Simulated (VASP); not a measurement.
# AlN (P6_3mc) in VASP: notebook, part 2 of 2

VASP 6.6.1. The steps go on from the part before.

### 4 Relaxation of the atoms, LDA (strained cell)

File INCAR:

```
ALGO = Normal ; EDIFF = 1E-7
EDIFFG = -0.002 ; ENCUT = 520
GGA_COMPAT = False ; IBRION = 2
ISIF = 2 ; ISMEAR = 0
LASPH = True ; LCHARG = False
LREAL = False ; LWAVE = False
NELM = 120 ; NELMIN = 4
NSW = 60 ; PREC = Accurate
SIGMA = 0.02
```

File KPOINTS:

```
k-points
0
Gamma
  9 9 4
```

File POSCAR:

```
AlN
1.0
    3.0577387489      0.0000000000      0.0000000000
   -1.5288693745      2.6480794347      0.0000000000
    0.0000000000      0.0000000000      4.8936679197
Al N
2 2
Direct
    0.3333333333      0.6666666667      0.0000085599
    0.6666666667      0.3333333333      0.5000085599
    0.3333333333      0.6666666667      0.3819914401
    0.6666666667      0.3333333333      0.8819914401
```

Potentials or basis: VASP PAW LDA potentials, release 64 (Al, N).

The run is started by

```console
> cat potpaw_LDA.64/Al/POTCAR potpaw_LDA.64/N/POTCAR > POTCAR
> mpirun -np 1 vasp_std > vasp.out
```

OUTCAR:

```text
EDIFF = 1E-7
   EDIFFG = -0.002
   ENCUT = 520
   IBRION = 2
   ISIF = 2
   ISMEAR = 0
   LASPH = True
   LREAL = False
   NELM = 120
   NELMIN = 4
   NSW = 60
   PREC = Accurate

 ion  position               nearest neighbor table
   1  0.333  0.667  0.000-   4 1.86   4 1.86   4 1.86   3 1.87   2 3.02   2 3.02   2 3.02   2 3.02
                             2 3.02   2 3.02
   2  0.667  0.333  0.500-   3 1.86   3 1.86   3 1.86   4 1.87   1 3.02   1 3.02   1 3.02   1 3.02
                             1 3.02   1 3.02
   3  0.333  0.667  0.382-   2 1.86   2 1.86   2 1.86   1 1.87
   4  0.667  0.333  0.882-   1 1.86   1 1.86   1 1.86   2 1.87

  LATTYP: Found a hexagonal cell.
 ALAT       =     3.0577387489
 C/A-ratio  =     1.6004205465

  Lattice vectors:

 A1 = (   3.0577387489,   0.0000000000,   0.0000000000)
 A2 = (  -1.5288693745,   2.6480794347,   0.0000000000)
 A3 = (   0.0000000000,   0.0000000000,   4.8936679197)

Analysis of symmetry for initial positions (statically):
=====================================================================
 Subroutine PRICEL returns:
 Original cell was already a primitive cell.

 Routine SETGRP: Setting up the symmetry group for a
 hexagonal supercell.

 Subroutine GETGRP returns: Found 12 space group operations
 (whereof  6 operations were pure point group operations)
 out of a pool of 24 trial point group operations.

The static configuration has the point symmetry C_3v.
 The point group associated with its full space group is C_6v.

Analysis of symmetry for dynamics (positions and initial velocities):
=====================================================================
 Subroutine PRICEL returns:
 Original cell was already a primitive cell.

 Routine SETGRP: Setting up the symmetry group for a
 hexagonal supercell.

 Subroutine GETGRP returns: Found 12 space group operations
 (whereof  6 operations were pure point group operations)
 out of a pool of 24 trial point group operations.

The dynamic configuration has the point symmetry C_3v.
[... 140 lines left out ...]
 maximum number of plane-waves:      1087
 NGX is ok and might be reduce to    24

--------------------------------------- Ionic step        1  -------------------------------------------

 number of electron      15.9999997 magnetization

 Free energy of the ion-electron system (eV)
  ---------------------------------------------------
  ext. energy  EPLUGINS =         0.00000000
  ---------------------------------------------------
  free energy    TOTEN  =       -32.80998789 eV

  energy without entropy =      -32.80998789  energy(sigma->0) =      -32.80998789

------------------------ aborting loop because EDIFF is reached ----------------------------------------

  FORCE on cell =-STRESS in cart. coord.  units (eV):
  Direction    XX          YY          ZZ          XY          YZ          ZX
  --------------------------------------------------------------------------------------
  -------------------------------------------------------------------------------------
  Total        1.9031888      1.9031888      1.7772493     -0.0000000      0.0000000      0.0000000
  in kB       76.9531805     76.9531805     71.8609674     -0.0000000      0.0000000      0.0000000
  external PRESSURE =      75.2557761 kB  Pullay stress =       0.0000000 kB
[... 63 lines left out ...]
--------------------------------------- Ionic step        3  -------------------------------------------

 number of electron      15.9999997 magnetization

 Free energy of the ion-electron system (eV)
  ---------------------------------------------------
  ext. energy  EPLUGINS =         0.00000000
  ---------------------------------------------------
  free energy    TOTEN  =       -32.81000084 eV

  energy without entropy =      -32.81000084  energy(sigma->0) =      -32.81000084

 E-fermi :   6.5571     XC(G=0): -11.4765

 val. band max:        6.4190166671   @ k =   0.0000   0.0000   0.0000
 cond. band min:      11.1135581132   @ k =   0.0000   0.0000   0.0000
 fundamental gap:      4.6945414461
 Fermi energy:         6.5570639755

 k-point     1 :       0.0000    0.0000    0.0000
  band No.  band energies     occupation
      1      -8.9463      2.00000
      2      -6.5538      2.00000
      3       0.1216      2.00000
      4       5.5108      2.00000
      5       5.5108      2.00000
      6       6.1787      2.00000
      7       6.1787      2.00000
      8       6.4190      2.00000
      9      11.1136      0.00000
     10      13.4146      0.00000
     11      17.3227      0.00000
     12      17.7319      0.00000
[... 331 lines left out ...]
 k-point    24 :       0.3333    0.3333    0.2500
  band No.  band energies     occupation
      1      -6.1362      2.00000
      2      -6.1362      2.00000
      3       1.5632      2.00000
      4       1.8061      2.00000
      5       1.8061      2.00000
      6       3.2747      2.00000
      7       4.8832      2.00000
      8       4.8832      2.00000
      9      12.2324      0.00000
     10      14.7152      0.00000
     11      15.2566      0.00000
     12      15.2566      0.00000

 [... further k-points ...]
[... 5 lines left out ...]
  --------------------------------------------------------------------------------------
  -------------------------------------------------------------------------------------
  Total        1.9156471      1.9156471      1.7480296     -0.0000000      0.0000000      0.0000000
  in kB       77.4569165     77.4569165     70.6795025     -0.0000000      0.0000000      0.0000000
  external PRESSURE =      75.1977785 kB  Pullay stress =       0.0000000 kB
[... 19 lines left out ...]
  FREE ENERGIE OF THE ION-ELECTRON SYSTEM (eV)
  ---------------------------------------------------
  free  energy   TOTEN  =       -32.8100008398 eV

  energy  without entropy=      -32.8100008398  energy(sigma->0) =      -32.81000084

 reached required accuracy - stopping structural energy minimisation
```

OSZICAR:

```text
N       E                     dE             d eps       ncg     rms          rms(c)
DAV:   1     0.493888614814E+02    0.49389E+02   -0.76907E+03   864   0.120E+03
DAV:   2    -0.343061187176E+02   -0.83695E+02   -0.77588E+02  1276   0.214E+02
DAV:   3    -0.380717602915E+02   -0.37656E+01   -0.37480E+01  1140   0.491E+01
[... 18 lines left out ...]
   2 F= -.32809999E+02 E0= -.32809999E+02  d E =-.109119E-04
       N       E                     dE             d eps       ncg     rms          rms(c)
DAV:   1    -0.328100008325E+02   -0.20288E-05   -0.31885E-04   864   0.164E-01    0.310E-03
DAV:   2    -0.328100010019E+02   -0.16937E-06   -0.45224E-06  1004   0.185E-02    0.201E-03
DAV:   3    -0.328100008390E+02    0.16286E-06   -0.18885E-07   652   0.525E-03    0.608E-04
DAV:   4    -0.328100008398E+02   -0.76636E-09   -0.13813E-07   496   0.314E-03
   3 F= -.32810001E+02 E0= -.32810001E+02  d E =-.129532E-04
```

Run time: 13 s. Hardware: 1 thread of Intel Xeon 8481C, shared host; peak memory 0.14 GiB.

What came out:

| Quantity | Value |
| --- | --- |
| Free energy | -32.8100 eV |
| Energy gained by relaxing | 0.0 meV/atom |
| Ionic steps | 3 |
| Pressure after relaxing | 7.5 GPa |
| Band gap on the k mesh | 4.69 eV |

Final structure:
```cif
data_structure
_symmetry_space_group_name_H-M 'P 1'
_symmetry_Int_Tables_number 1
_cell_length_a 3.0577
_cell_length_b 3.0577
_cell_length_c 4.8937
_cell_angle_alpha 90.000
_cell_angle_beta 90.000
_cell_angle_gamma 120.000
_cell_volume 39.62
loop_
_atom_site_label
_atom_site_type_symbol
_atom_site_fract_x
_atom_site_fract_y
_atom_site_fract_z
_atom_site_occupancy
Al1 Al 0.33333 0.66667 0.99991 1
Al2 Al 0.66667 0.33333 0.49991 1
N1 N 0.33333 0.66667 0.38209 1
N2 N 0.66667 0.33333 0.88209 1
```

Caveat: the cell differs from its parent crystal (strained cell).

### 5 Overview

| task | cell | cutoff (eV) | smearing | gap on the mesh (eV) | pressure (GPa) |
| --- | --- | --- | --- | --- | --- |
| single point | as given, atomic positions A | 600 | gaussian 0.02 eV | 4.69 | 7.4 |
| single point | as given, atomic positions A | 600 | gaussian 0.01 eV | 4.69 | 7.4 |
| relaxation of the atoms | atoms relaxed, atomic positions B | 520 | gaussian 0.02 eV | 4.69 | 7.5 |

Alike in all rows: level LDA; potentials or basis VASP PAW LDA potentials, release 64 (Al, N); no spin polarisation; k mesh 9 × 9 × 4.

Caveats: the cell stands under pressure (at least some runs).

Total energies depend on the potentials used, so only differences within one code and one set of settings carry meaning.
